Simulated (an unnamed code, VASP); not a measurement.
One calculation of SiGe, two programs

```
Si Ge
1.0
     3.79947    0.00000    0.00000
    -1.89974    3.29044    0.00000
     0.00000    0.00000    6.27903
Si Ge
2 2
Direct
  0.66667 0.33333 0.87450
  0.33333 0.66667 0.37450
  0.66667 0.33333 0.50050
  0.33333 0.66667 0.00050
```

Alike in both runs: task single point; functional LDA; k mesh 12 × 12 × 6; occupations gaussian, width 0.03 eV; no spin polarisation.

|  | VASP | unnamed code |
| --- | --- | --- |
| version | VASP 6.6.1 | unnamed code |
| potentials or method | VASP PAW LDA potentials, release 64 (Si, Ge_d), cutoff 520 eV | scalar-relativistic, plane waves, PAW |
| valence electrons in the cell | 36 | 36 |

|  | VASP | unnamed code | unnamed code less VASP |
| --- | --- | --- | --- |
| gap on the k mesh at the Fermi level (eV) | 0.23 | 0.23 | +0.001 |
| least direct gap on the mesh (eV) | 0.60 | 0.59 | -0.013 |
| pressure (GPa) | 5.4 | 5.3 | -0.12 |
| rms of the force components (eV/Å) | 0.015 | 0.015 | -0.0004 |

LDA's correlation is that of Perdew and Zunger in VASP and of Perdew and Wang (1992) in the unnamed code. Atom by atom the forces differ by 0.000 eV/Å (rms over components).

Run times:

|  | VASP | unnamed code |
| --- | --- | --- |
| wall time | not given | 24 s |
| run on | 1 core | 1 thread |
| processor | Intel Xeon Platinum 8559C (Emerald Rapids) | Arm Neoverse N1 |
| launch command | `mpirun -np 1 vasp_std > vasp.out` | `dft run input.yaml --threads 1 --pin off --max-ram 2048MiB --backend cpu --events-out ev --progress --plain --runs-dir out` |

Each run was timed once on a host shared with other jobs, which can slow it. A run may also have computed things that aren't shown. The unnamed code was a development build. These times show the scale of the cost.
